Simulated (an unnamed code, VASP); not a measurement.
Two plane-wave programs on C

```
C
1.0
     1.22805   -2.12706    0.00000
     1.22805    2.12706    0.00000
     0.00000    0.00000    7.17327
C
4
Direct
  0.08338 0.91662 0.75314
  0.58338 0.41662 0.24686
  0.91662 0.08338 0.24686
  0.41662 0.58338 0.75314
```

Alike in both runs: task single point; functional PBE; k mesh 18 × 18 × 6; occupations gaussian, width 0.01 eV; no spin polarisation.

```csv
,VASP,unnamed code
version,VASP 6.6.1,unnamed code
potentials or method,"VASP PAW PBE potentials, release 64 (C)","scalar-relativistic, plane waves, PAW"
plane-wave cutoff (eV),520,420
valence electrons in the cell,16,16
```

|  | VASP | unnamed code | unnamed code less VASP |
| --- | --- | --- | --- |
| gap on the k mesh at the Fermi level (eV) | 0.02 | 0.02 | 0.000 |
| least direct gap on the mesh (eV) | 0.02 | 0.02 | 0.000 |
| pressure (GPa) | 4.2 | 3.7 | -0.41 |
| traceless stress, the component that is largest in VASP (GPa) | -2.58 | -2.07 | +0.519 |
| rms of the force components (eV/Å) | 0.016 | 0.015 | 0.0000 |

Atom by atom the forces differ by 0.000 eV/Å (rms over components).

Run times:

- unnamed code: 9.1 s of wall time on 1 thread of an Arm Neoverse V1, started by `dft run input.yaml --threads 1 --pin off --max-ram 2560MiB --backend cpu --events-out ev --progress --plain --runs-dir out`.

Each run was timed once on a host shared with other jobs, which can slow it. A time includes anything else that the run computed. The unnamed code was a development build.
